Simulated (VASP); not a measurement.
# GaN in VASP: a series of runs

Runs on GaN. Level: PBEsol. Tasks: single point.

Program: VASP 6.6.1. These are calculated values, not measurements. Logs are shortened: lines on timing, memory, paths and dates and some standing lists are left out, and cuts for length are marked.

### Step 1. The cell of the first run

The typed cell holds 8 atoms: a = 5.223 Å, b = 3.183 Å, c = 5.502 Å, α = 90.00°, β = 90.00°, γ = 90.00°.

### Step 2. Single point, PBEsol

File INCAR:

```
PREC = Accurate
ENCUT = 520
EDIFF = 1E-6
ISMEAR = -1
SIGMA = 0.05
LREAL = F
LASPH = T
NELM = 120
ALGO = Normal
ISIF = 2
LWAVE = F
LCHARG = F
GGA = PS
NBANDS = 46
GGA_COMPAT = F
```

File KPOINTS:

```
Automatic mesh
0
Gamma
  4 6 4
```

File POSCAR:

```
GaN
1.0
    0.0000000000      0.0000000000      5.2227060000
    3.1827460000      0.0000000000      0.0000000000
    0.0000000000      5.5015862186      0.0000000000
Ga N
4 4
Direct
    0.0002940000      0.0000000000      0.3234930000
    0.0002940000      0.5000000000      0.8234930000
    0.5002940000      0.5000000000      0.1569460000
    0.5002940000      0.0000000000      0.6569460000
    0.3757060000      0.0000000000      0.3233480000
    0.3757060000      0.5000000000      0.8233480000
    0.8757060000      0.5000000000      0.1570910000
    0.8757060000      0.0000000000      0.6570910000
```

Potentials or basis: VASP PAW PBE potentials, release 64 (Ga_d, N).

Command:

```bash
$ cat potpaw_PBE.64/Ga_d/POTCAR potpaw_PBE.64/N/POTCAR > POTCAR
$ mpirun -np 1 vasp_std > vasp.out
```

OUTCAR:

```text
PREC = Accurate
   ENCUT = 520
   EDIFF = 1E-6
   ISMEAR = -1
   LREAL = F
   LASPH = T
   NELM = 120
   ISIF = 2
   GGA = PS

 ion  position               nearest neighbor table
   1  0.000  0.000  0.323-   8 1.95   7 1.95   7 1.95   5 1.96
   2  0.000  0.500  0.823-   7 1.95   8 1.95   8 1.95   6 1.96
   3  0.500  0.500  0.157-   6 1.95   5 1.95   5 1.95   7 1.96
   4  0.500  0.000  0.657-   5 1.95   6 1.95   6 1.95   8 1.96
   5  0.376  0.000  0.323-   4 1.95   3 1.95   3 1.95   1 1.96
   6  0.376  0.500  0.823-   3 1.95   4 1.95   4 1.95   2 1.96
   7  0.876  0.500  0.157-   2 1.95   1 1.95   1 1.95   3 1.96
   8  0.876  0.000  0.657-   1 1.95   2 1.95   2 1.95   4 1.96

  LATTYP: Found a simple orthorhombic cell.
 ALAT       =     3.1827460000
 B/A-ratio  =     1.6409433866
 C/A-ratio  =     1.7285659046

  Lattice vectors:

 A1 = (  -3.1827460000,   0.0000000000,   0.0000000000)
 A2 = (   0.0000000000,   0.0000000000,   5.2227060000)
 A3 = (   0.0000000000,   5.5015862186,   0.0000000000)

Analysis of symmetry for initial positions (statically):
=====================================================================
 Subroutine PRICEL returns following result:

  LATTYP: Found a base centered orthorhombic cell.
 ALAT       =     3.1827460000
 B/A-ratio  =     1.7285659046
 C/A-ratio  =     1.6409433866

  Lattice vectors:

 A1 = (   1.5913730000,  -2.7507931093,   0.0000000000)
 A2 = (   1.5913730000,   2.7507931093,   0.0000000000)
 A3 = (   0.0000000000,   0.0000000000,   5.2227060000)

   2 primitive cells build up your supercell.

 Routine SETGRP: Setting up the symmetry group for a
 simple orthorhombic supercell.

 Subroutine GETGRP returns: Found  4 space group operations
 (whereof  2 operations were pure point group operations)
 out of a pool of  8 trial point group operations.

The static configuration has the point symmetry C_1h.
 The point group associated with its full space group is C_2v.

Analysis of symmetry for dynamics (positions and initial velocities):
=====================================================================
 Subroutine PRICEL returns following result:

  LATTYP: Found a base centered orthorhombic cell.
 ALAT       =     3.1827460000
 B/A-ratio  =     1.7285659046
 C/A-ratio  =     1.6409433866

  Lattice vectors:

 A1 = (   1.5913730000,  -2.7507931093,   0.0000000000)
 A2 = (   1.5913730000,   2.7507931093,   0.0000000000)
 A3 = (   0.0000000000,   0.0000000000,   5.2227060000)

   2 primitive cells build up your supercell.

 Routine SETGRP: Setting up the symmetry group for a
 simple orthorhombic supercell.

 Subroutine GETGRP returns: Found  4 space group operations
 (whereof  2 operations were pure point group operations)
 out of a pool of  8 trial point group operations.

The dynamic configuration has the point symmetry C_1h.
 The point group associated with its full space group is C_2v.

 Subroutine INISYM returns: Found  4 space group operations
 (whereof  2 operations are pure point group operations),
 and found     2 'primitive' translations

----------------------------------------------------------------------------------------

                                     Primitive cell

  volume of cell :      45.7252

  direct lattice vectors                    reciprocal lattice vectors
     1.591373000 -2.750793109  0.000000000     0.314194095 -0.181765760  0.000000000
     1.591373000  2.750793109  0.000000000     0.314194095  0.181765760  0.000000000
     0.000000000  0.000000000  5.222706000     0.000000000  0.000000000  0.191471624

  length of vectors
     3.177944423  3.177944423  5.222706000     0.362983086  0.362983086  0.191471624

  position of ions in fractional coordinates (direct lattice)
     0.676507000  0.323493000  0.000294000
     0.343054000  0.656946000  0.500294000
     0.676652000  0.323348000  0.375706000
     0.342909000  0.657091000  0.875706000

  ion indices of the primitive-cell ions
   primitive index   ion index
                 1           1
                 2           4
                 3           5
                 4           8

----------------------------------------------------------------------------------------

 KPOINTS: Automatic mesh

Automatic generation of k-mesh.
 Grid dimensions read from file:
 generate k-points for:    4    6    4

 Generating k-lattice:

  Cartesian coordinates                     Fractional coordinates (reciprocal lattice)
     0.000000000  0.000000000  0.047867906     0.250000000  0.000000000  0.000000000
     0.052365683  0.000000000  0.000000000     0.000000000  0.166666667  0.000000000
     0.000000000  0.045441440  0.000000000     0.000000000  0.000000000  0.250000000

  Length of vectors
     0.047867906  0.052365683  0.045441440

  Shift w.r.t. Gamma in fractional coordinates (k-lattice)
     0.000000000  0.000000000  0.000000000

 Subroutine IBZKPT returns following result:
 ===========================================

 Found     36 irreducible k-points:

 Following reciprocal coordinates:
            Coordinates               Weight
  0.000000  0.000000  0.000000      1.000000
  0.250000  0.000000  0.000000      2.000000
  0.500000  0.000000  0.000000      1.000000
  0.000000  0.166667  0.000000      2.000000
  0.250000  0.166667  0.000000      4.000000
  0.500000  0.166667  0.000000      2.000000
[... 16 lines left out ...]
  0.250000  0.500000  0.250000      4.000000
  0.500000  0.500000  0.250000      2.000000
 [... further k-points ...]
   k-points           NKPTS =     36   k-points in BZ     NKDIM =     36   number of bands    NBANDS=     46
   number of dos      NEDOS =    301   number of ions     NIONS =      8
   total plane-waves  NPLWV =  40320
   dimension x,y,z NGX =    40 NGY =   24 NGZ =   42
   dimension x,y,z NGXF=    80 NGYF=   48 NGZF=   84
   ions per type =               4   4
   NGX,Y,Z   is equivalent  to a cutoff of  12.73, 12.54, 12.69 a.u.
   NGXF,Y,Z  is equivalent  to a cutoff of  25.47, 25.07, 25.38 a.u.
 SYSTEM =  unknown system
   PREC   = accura    normal or accurate (medium, high low for compatibility)
   ISTART =      0    job   : 0-new  1-cont  2-samecut
   ICHARG =      2    charge: 1-file 2-atom 10-const
   ISPIN  =      1    spin polarized calculation?
   LNONCOLLINEAR =      F non collinear calculations
   LSORBIT =      F    spin-orbit coupling
   LASPH  =      T    aspherical Exc in radial PAW
   ENCUT  =  520.0 eV  38.22 Ry    6.18 a.u.   9.71  5.92 10.23*2*pi/ulx,y,z
   NELM   =    120;   NELMIN=  2; NELMDL= -5     # of ELM steps
   EDIFF  = 0.1E-05   stopping-criterion for ELM
   LREAL  =      F    real-space projection
   EDIFFG = 0.1E-04   stopping-criterion for IOM
   NSW    =      0    number of steps for IOM
   IBRION =     -1    ionic relax: 0-MD 1-quasi-New 2-CG
   NFREE  =      0    steps in history (QN), initial steepest desc. (CG)
   ISIF   =      2    stress and relaxation
   ISYM   =      2    0-nonsym 1-usesym 2-fastsym
   POTIM  = 0.5000    time-step for ionic-motion
   TEBEG  =    0.0;   TEEND  =   0.0 temperature during run
   PSTRESS=    0.0 pullay stress
   NELECT =      72.0000    total number of electrons
   NUPDOWN=      -1.0000    fix difference up-down
   EMIN   =  10.00;   EMAX   =-10.00  energy-range for DOS
   EFERMI =   0.00;   METHOD = LEGACY
   ISMEAR =    -1;   SIGMA  =   0.05  broadening in eV -4-tet -1-fermi 0-gaus
   EFERMI_NEDOS =   21; number of points for ismear=-14 and -15
   IALGO  =     38    algorithm
   IMIX   =      4    mixing-type and parameters
     AMIX     =   0.40;   BMIX     =  1.00
     AMIX_MAG =   1.60;   BMIX_MAG =  1.00
  volume/ion in A,a.u.               =      11.43        77.14
  Fermi-wavevector in a.u.,A,eV,Ry     =   1.511671  2.856643 31.091326  2.285148
  Thomas-Fermi vector in A             =   2.621697
   LORBIT       =      0    0 simple, 1 ext, 2 COOP (PROOUT), +10 PAW based schemes
   GGA     = PS    functional components
   LHFCALC =     F    Hartree Fock is set to
   AEXX    =    0.0000 exact exchange contribution
   IVDW    =     0    specifies the selected vdW correction
   LEPSILON=     F    determine dielectric tensor
   LRPA    =     F    only Hartree local field effects (RPA)
 non-spin polarized calculation
  energy-cutoff  :      520.00
  volume of cell :       91.45
 maximum number of plane-waves:      2488
 NGX is ok and might be reduce to    40

 number of electron      71.9999966 magnetization

 Free energy of the ion-electron system (eV)
  ---------------------------------------------------
  ext. energy  EPLUGINS =         0.00000000
  ---------------------------------------------------
  free energy    TOTEN  =       -52.52779041 eV

  energy without entropy =      -52.52779041  energy(sigma->0) =      -52.52779041

 E-fermi :   6.1362     XC(G=0): -11.9006

 val. band max:        5.2011311356   @ k =   0.0000   0.0000   0.0000
 cond. band min:       7.0235853268   @ k =   0.0000   0.0000   0.0000
 fundamental gap:      1.8224541912
 Fermi energy:         6.1362067474

 k-point     1 :       0.0000    0.0000    0.0000
  band No.  band energies     occupation
      1     -10.7921      2.00000
      2      -9.8490      2.00000
      3      -9.8450      2.00000
      4      -9.6668      2.00000
      5      -8.2248      2.00000
      6      -8.2081      2.00000
[... 38 lines left out ...]
     45      15.0566      0.00000
     46      15.3850      0.00000

 k-point     2 :       0.2500    0.0000    0.0000
  band No.  band energies     occupation
      1     -10.6155      2.00000
      2      -9.9264      2.00000
      3      -9.7982      2.00000
      4      -9.6692      2.00000
      5      -8.2041      2.00000
      6      -8.2025      2.00000
[... 1070 lines left out ...]
 k-point    24 :       0.5000    0.5000    0.2500
  band No.  band energies     occupation
      1      -9.7062      2.00000
      2      -9.7062      2.00000
      3      -9.7062      2.00000
      4      -9.7062      2.00000
      5      -8.1372      2.00000
      6      -8.1372      2.00000
[... 38 lines left out ...]
     45      14.4100      0.00000
     46      14.4100      0.00000

 [... further k-points ...]

------------------------ aborting loop because EDIFF is reached ----------------------------------------

  FORCE on cell =-STRESS in cart. coord.  units (eV):
  Direction    XX          YY          ZZ          XY          YZ          ZX
  --------------------------------------------------------------------------------------
  -------------------------------------------------------------------------------------
  Total       -0.3299130     -0.1105023     -1.6019199      0.0000000      0.0000000      0.0000000
  in kB       -5.7799552     -1.9359599    -28.0650555      0.0000000      0.0000000      0.0000000
  external PRESSURE =     -11.9269902 kB  Pullay stress =       0.0000000 kB

 VOLUME and BASIS-vectors are now :
 -----------------------------------------------------------------------------
  energy-cutoff  :      520.00
  volume of cell :       91.45
      direct lattice vectors                 reciprocal lattice vectors
     0.000000000  0.000000000  5.222706000     0.000000000  0.000000000  0.191471624
     3.182746000  0.000000000  0.000000000     0.314194095  0.000000000  0.000000000
     0.000000000  5.501586219  0.000000000     0.000000000  0.181765760  0.000000000

 POSITION                                       TOTAL-FORCE (eV/Angst)
 -----------------------------------------------------------------------------------
      0.00000      1.77972      0.00154        -0.000000      0.000670      0.004073
      1.59137      4.53052      0.00154         0.000000      0.000670      0.004073
      1.59137      0.86345      2.61289         0.000000     -0.000670      0.004073
      0.00000      3.61425      2.61289        -0.000000     -0.000670      0.004073
      0.00000      1.77893      1.96220        -0.000000      0.000292     -0.004073
      1.59137      4.52972      1.96220        -0.000000      0.000292     -0.004073
      1.59137      0.86425      4.57355        -0.000000     -0.000292     -0.004073
      0.00000      3.61504      4.57355        -0.000000     -0.000292     -0.004073
 -----------------------------------------------------------------------------------
    total drift:                                0.000000     -0.000100     -0.000637

  FREE ENERGIE OF THE ION-ELECTRON SYSTEM (eV)
  ---------------------------------------------------
  free  energy   TOTEN  =       -52.5277904138 eV

  energy  without entropy=      -52.5277904130  energy(sigma->0) =      -52.52779041
```

It took 1.7 min on 1 thread of Intel Xeon (Emerald Rapids), shared host; peak memory 0.26 GiB.

What came out:

```
Free energy            : -52.5278 eV
Pressure               : -1.2 GPa
Largest force          : 0.004 eV/Å
Band gap on the k mesh : 1.82 eV
```

Forces in eV/Å, atoms in the order of the input:
```
Ga   0.000  0.001  0.004
Ga   0.000  0.001  0.004
Ga   0.000 -0.001  0.004
Ga   0.000 -0.001  0.004
N    0.000  0.000 -0.004
N    0.000  0.000 -0.004
N    0.000  0.000 -0.004
N    0.000  0.000 -0.004
```

Stress tensor (GPa, compression positive):
```
-0.58  0.00  0.00
 0.00 -0.19  0.00
 0.00  0.00 -2.81
```

Caveat: the PAW data sets were made with another functional, which shifts forces and pressure a little.

(Continued in part 2 of 2.)
